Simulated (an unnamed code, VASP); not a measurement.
# CsI in VASP and in the unnamed code

```xyz
2
Lattice="4.5667 0.0000 0.0000 0.0000 4.5667 0.0000 0.0000 0.0000 4.5667" Properties=species:S:1:pos:R:3 pbc="T T T"
Cs    0.0000    0.0000    0.0000
I     2.2833    2.2833    2.2833
```

Alike in both runs: functional PBE exchange alone; k mesh 6 × 6 × 6; occupations fermi-dirac, width 0.05 eV; no spin polarisation.

|  | VASP | unnamed code |
| --- | --- | --- |
| version | VASP 6.6.1 | unnamed code |
| potentials or method | VASP PAW PBE potentials, release 64 (Cs_sv, I) | unnamed-code PAW |
| plane-wave cutoff (eV) | 500 | 420 |
| valence electrons in the cell | 16 | 26 |
| task | single point | band structure |

```csv
,VASP,unnamed code,unnamed code less VASP
gap on the k mesh at the Fermi level (eV),3.97,3.98,+0.013
least direct gap on the mesh (eV),4.05,4.06,+0.009
pressure (GPa),4.2,4.2,-0.05
```

VASP's potentials were made for PBE, not for PBE exchange alone. VASP's potentials hold 16 valence electrons a cell and the unnamed code's 26, so a difference there can come from the potentials and not from the codes.

Neither program's run includes spin-orbit coupling.

Cost of the runs:

- unnamed code: 2.4 s of wall time on 2 threads of an Arm Neoverse V2, started by `dft run input.yaml --threads 2 --pin off --max-ram 5120MiB --backend cpu --events-out ev --progress --plain --runs-dir out`.

Each time is that of a single run on a shared host, so it is rough. A run may also have computed things that aren't shown. The unnamed code was a development build. These times show the scale of the cost.
